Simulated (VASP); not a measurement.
Here is a VASP 6.6.1 calculation.

The input POSCAR:

```
SiS2
1.0
    1.6979603040      0.9803178386      6.0099436710
   -1.6979603040      0.9803178386      6.0099436710
    0.0000000000     -1.9606356771      6.0099436710
Si S
1 2
Direct
   -0.0000132177     -0.0000132177     -0.0000132177
    0.4141211953      0.4141211953      0.4141211953
    0.2525586891      0.2525586891      0.2525586891
```

Contents of INCAR.step1:

```
ALGO     = Normal         # electronic algorithm
EDIFF    = 1E-4           # SCF threshold, eV
ENCUT    = 520            # plane-wave cutoff, eV
GGA      = PE             # functional
ISMEAR   = 0              # smearing method
LASPH    = True           # aspherical terms in the spheres
LCHARG   = False          # write CHGCAR
LREAL    = False          # projectors in reciprocal space
LWAVE    = True           # write WAVECAR
NBANDS   = 15             # bands
NELM     = 100            # most SCF steps
PREC     = Accurate       # precision mode
SIGMA    = 0.01           # smearing width, eV
```

INCAR.step2

```
ALGO     = Normal         # electronic algorithm
EDIFF    = 1E-6           # SCF threshold, eV
ENCUT    = 520            # plane-wave cutoff, eV
ISIF     = 2              # what is computed and relaxed
ISMEAR   = 0              # smearing method
ISTART   = 1            
LASPH    = True           # aspherical terms in the spheres
LCHARG   = False          # write CHGCAR
LMIXTAU  = True         
LREAL    = False          # projectors in reciprocal space
LWAVE    = False          # write WAVECAR
METAGGA  = R2SCAN         # meta-GGA
NBANDS   = 15             # bands
NELM     = 100            # most SCF steps
PREC     = Accurate       # precision mode
SIGMA    = 0.01           # smearing width, eV
```

The input KPOINTS:

```
k-points
0
Gamma
  10 10 10
```

Potentials or basis: VASP PAW PBE potentials, release 64 (Si, S).

The run is started by

```bash
$ cat potpaw_PBE.64/Si/POTCAR potpaw_PBE.64/S/POTCAR > POTCAR
$ cp INCAR.step1 INCAR
$ mpirun -np 1 vasp_std > vasp.out
$ cp INCAR.step2 INCAR
$ mpirun -np 1 vasp_std > vasp.out
```

**Question.** Estimate the band gap on the k mesh.

**Answer.** 0.45 eV, indirect (least direct gap 0.87 eV).

**Question.** What does it give for the largest force?

**Answer.** 0.084 eV/Å.

Forces in eV/Å, atoms in the order of the input:
```
Si   0.000  0.000 -0.003
S    0.000  0.000 -0.081
S    0.000  0.000  0.084
```

Caveat: the cell differs from its parent crystal (biaxial xy strain +5.2%); the PAW data sets were made with another functional, which shifts forces and pressure a little. A k mesh can miss the band edges.

Run time: the r2SCAN single point behind this (3 atoms in its input) took 6.1 min on one MPI rank of Intel Xeon 6975P-C (Granite Rapids). The host was shared with other jobs, which can slow a run.
